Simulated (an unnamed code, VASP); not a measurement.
## GaSb: VASP beside the unnamed code

```
Ga Sb
1.0
    -1.63161    2.70796    3.00871
     1.63161   -2.70796    3.00871
     1.63161    2.70796   -3.00871
Ga Sb
1 1
Direct
  0.00000 0.00000 0.00000
  0.50000 0.50000 0.00000
```

Change from the starting cell: volume 26.587 Å^3 an atom, stretch along a over the lengths across it, relative to the relaxed cell 0.9736.

Alike in both runs: task single point; functional PBE; k mesh 18 × 18 × 18; occupations gaussian, width 0.15 eV; no spin polarisation.

|  | VASP | unnamed code |
| --- | --- | --- |
| version | VASP 6.6.1 | unnamed code |
| potentials or method | VASP PAW PBE potentials, release 64 (Ga_d, Sb) | scalar-relativistic, plane waves, PAW |
| plane-wave cutoff (eV) | 520 | 420 |
| valence electrons in the cell | 18 | 28 |

```csv
,VASP,unnamed code,unnamed code less VASP
gap on the k mesh at the Fermi level (eV),none,none,-
pressure (GPa),-4.2,-4.1,+0.07
"traceless stress, the component that is largest in VASP (GPa)",-0.76,-0.77,-0.013
```

A gap of «none» marks a metal or a gap that the smearing closes. With one functional, cell and mesh, what is left measures potentials, basis and numerics. VASP's potentials hold 18 valence electrons a cell and the unnamed code's 28, so a difference there can come from the potentials and not from the codes.

Spin-orbit coupling is off throughout.

Time and hardware:

|  | VASP | unnamed code |
| --- | --- | --- |
| wall time | not given | 21 s |
| run on | 1 core | 2 threads |
| processor | Intel Xeon Platinum 8259CL (Skylake/Cascade Lake) | Intel Xeon Platinum 8488C (Sapphire Rapids) |
| launch command | `mpirun -np 1 vasp_std > vasp.out` | `dft run input.yaml --threads 2 --pin off --max-ram 4096MiB --backend cpu --events-out ev --progress --plain --runs-dir out` |

Each time is that of a single run on a host shared with other jobs, which can slow it. A run may also have computed things that aren't shown. The unnamed code was a development build. These times show the scale of the cost.
